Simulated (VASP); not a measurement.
A run of VASP 6.6.1 is set up as follows.

File INCAR:

```
PREC     = Accurate       # precision mode
ENCUT    = 500            # plane-wave cutoff, eV
EDIFF    = 1E-6           # SCF threshold, eV
ISMEAR   = 0              # smearing method
SIGMA    = 0.1            # smearing width, eV
LREAL    = False          # projectors in reciprocal space
LASPH    = True           # aspherical terms in the spheres
NELM     = 120            # most SCF steps
ALGO     = Normal         # electronic algorithm
ISIF     = 2              # what is computed and relaxed
LWAVE    = False          # write WAVECAR
LCHARG   = False          # write CHGCAR
GGA      = PE             # functional
IVDW     = 12             # dispersion correction
NBANDS   = 18             # bands
GGA_COMPAT= False
```

KPOINTS

```
regular mesh
0
Gamma
  9 9 4
```

File POSCAR:

```
TaS2
1.0
    3.3292031878      0.0000000000      0.0000000000
   -1.6646015939      2.8831745350      0.0000000000
    0.0000000000      0.0000000000      5.7914761752
Ta S
1 2
Direct
    0.0000000000      0.0000000000      0.0000000000
    0.3333333333      0.6666666667      0.2667539904
    0.6666666667      0.3333333333      0.7332460096
```

Potentials or basis: VASP PAW PBE potentials, release 64 (Ta_pv, S).

The run is started by

```console
$ cat potpaw_PBE.64/Ta_pv/POTCAR potpaw_PBE.64/S/POTCAR > POTCAR
$ mpirun -np 1 vasp_std > vasp.out
```

Problem. Estimate the pressure.

Solution. 0.0 GPa.

Problem. What does it give for the largest force?

Solution. 0.009 eV/Å.

Forces in eV/Å, atoms in the order of the input:
```
Ta   0.000  0.000  0.000
S    0.000  0.000  0.009
S    0.000  0.000 -0.009
```

Caveat: an odd number of electrons without spin polarisation forces a metal; a magnetic or distorted state may lie lower.

The PBE+D3(BJ) single point behind this (3 atoms in its input) took 41 s of wall time on one MPI rank of Intel Xeon 8259CL. The host was shared with other jobs.
